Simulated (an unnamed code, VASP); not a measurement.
Two plane-wave programs on Ir

```
Ir
1.0
     0.00000    1.90683    1.90683
     1.90683    0.00000    1.90683
     1.90683    1.90683    0.00000
Ir
1
Direct
  0.00000 0.00000 0.00000
```

Alike in both runs: functional LDA; k mesh 16 × 16 × 16; occupations fermi-dirac, width 0.15 eV; no spin polarisation.

The unnamed code relaxed the structure, and its values are those at the end. VASP's run is a single point on that final structure, the one shown.

|  | VASP | unnamed code |
| --- | --- | --- |
| version | VASP 6.6.1 | unnamed code |
| potentials or method | VASP PAW LDA potentials, release 64 (Ir) | scalar-relativistic, plane waves, PAW |
| plane-wave cutoff (eV) | 500 | 420 |
| valence electrons in the cell | 9 | 17 |

VASP gave:

| Property | Result |
| --- | --- |
| gap on the k mesh at the Fermi level (eV) | none |
| pressure (GPa) | 2.6 |

Task: Estimate the unnamed code's values.

Result: gap on the k mesh at the Fermi level (eV): none; pressure (GPa): 0.0.

The unnamed code warns that its potentials were made for another functional, while VASP's fit it. LDA's correlation is that of Perdew and Zunger in VASP and of Perdew and Wang (1992) in the unnamed code. A gap of «none» marks a metal or a gap that the smearing closes. VASP's potentials hold 9 valence electrons a cell and the unnamed code's 17, so a difference there can come from the potentials and not from the codes.

Neither program's run includes spin-orbit coupling.

Time and hardware:

- unnamed code: 5.1 s of wall time on 2 threads of an Intel Xeon at 2.3 GHz, started by `dft run input.yaml --threads 2 --pin off --max-ram 6144MiB --backend cpu --events-out ev --progress --plain --runs-dir out`.

Each time is that of a single run on a host shared with other jobs, which can slow it. The unnamed code's time covers its whole relaxation, of 4 steps. The unnamed code was a development build.
